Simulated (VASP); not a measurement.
Runs of VASP 6.6.1 on CdO. The structure is that of space group Fm-3m (No. 225), or close to it. The cells are those of the table. 

```csv
level,potentials or basis,cell,cutoff (eV),gap on the mesh (eV),pressure (GPa)
r2SCAN,"VASP PAW PBE potentials, release 64 (Cd_sv_GW, O)","a = 3.283 Å, angles 60.0°, 2 atoms",770,(b),6.3
PBE+D4,"VASP PAW PBE potentials, release 64 (Cd_sv_GW, O)","a = 3.320 Å, angles 60.0°, 2 atoms",700,none,2.7
PBE+D4,"VASP PAW PBE potentials, release 64 (Cd_sv_GW, O)","a = 3.365 Å, angles 60.0°, 2 atoms",700,none,-2.8
r2SCAN+rVV10,"VASP PAW PBE potentials, release 64 (Cd_sv_GW, O)","a = 3.270 Å, angles 60.0°, 2 atoms",770,(a),6.6
BLYP,"VASP PAW PBE potentials, release 64 (Cd_sv_GW, O)","a = 3.321 Å, angles 60.0°, 2 atoms",700,none,12.0
BLYP,"VASP PAW PBE potentials, release 64 (Cd_sv_GW, O)","a = 3.408 Å, angles 60.0°, 2 atoms",700,none,(c)
LDA,"VASP PAW LDA potentials, release 64 (Cd_sv_GW, O)","a = 3.232 Å, angles 60.0°, 2 atoms",700,none,7.6
```

Alike in all rows: task single point; no spin polarisation; k mesh 8 × 8 × 8; smearing gaussian 0.05 eV.

Task: Fill in the values left out.

Result: (a) 0.18; (b) 0.19; (c) 0.9.

Caveats: semilocal functionals underestimate gaps, and a narrow one can read as zero; the cell stands under pressure (at least some runs); the PAW data sets were made with another functional, which shifts forces and pressure a little (at least some runs).

A k mesh can miss the band edges, and the runs leave out spin-orbit coupling on Cd.

A gap of «none» marks levels without a gap at the run's occupations.

Cost: 7 timed runs behind this (inputs of 2 atoms) took 12 s to 2.8 min of wall time each (median 32 s), on one MPI rank of various AMD EPYC and Intel Xeon processors. Of these: PBE+D4 single point (2 runs), 12 to 16 s each; LDA single point, 16 s; BLYP single point (2 runs), 32 to 42 s each; r2SCAN single point, 2.1 min. Launch command: `mpirun -np 1 vasp_std > vasp.out`. The times give a sense of scale, and aren't a controlled comparison. The hosts were shared with other jobs, which can slow a run.
